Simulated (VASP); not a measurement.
Here is a VASP 6.6.1 calculation.

The input INCAR:

```
SYSTEM = SnO
PREC = Accurate
ENCUT = 520
EDIFF = 1E-7
ISMEAR = 0
SIGMA = 0.15
LREAL = .FALSE.
LASPH = .TRUE.
NELM = 60
ALGO = Normal
ISIF = 2
LWAVE = .FALSE.
LCHARG = .FALSE.
GGA = PE
IVDW = 12
NBANDS = 28
```

The input KPOINTS:

```
regular mesh
0
G
  10 10 8
  0 0 0
```

POSCAR

```
SnO
1.0
    3.8370962941      0.0000000000      0.0000000000
    0.0000000000      3.8370962941      0.0000000000
    0.0000000000      0.0000000000      4.7621297486
Sn O
2 2
Direct
    0.0000000000      0.5000000000      0.2432421493
    0.5000000000      0.0000000000      0.7567578507
    0.0000000000      0.0000000000      0.0000000000
    0.5000000000      0.5000000000      0.0000000000
```

Potentials or basis: VASP PAW PBE potentials, release 64 (Sn_d, O).

Launch:

```bash
$ cat potpaw_PBE.64/Sn_d/POTCAR potpaw_PBE.64/O/POTCAR > POTCAR
$ mpirun -np 1 vasp_std > vasp.out
```

(1) What does it give for the largest force?

(2) Predict the dispersion energy per atom.

(3) Predict the pressure.

Results:

(1) 0.087 eV/Å.

(2) -0.235 eV.

(3) 0.2 GPa.

Caveat: pairwise dispersion overbinds metals, which lowers pressure and volume.

The PBE+D3(BJ) single point behind this (4 atoms in its input) took 80 s on one MPI rank of Intel Xeon 6975P-C (Granite Rapids). The host was shared with other jobs, which can slow a run.
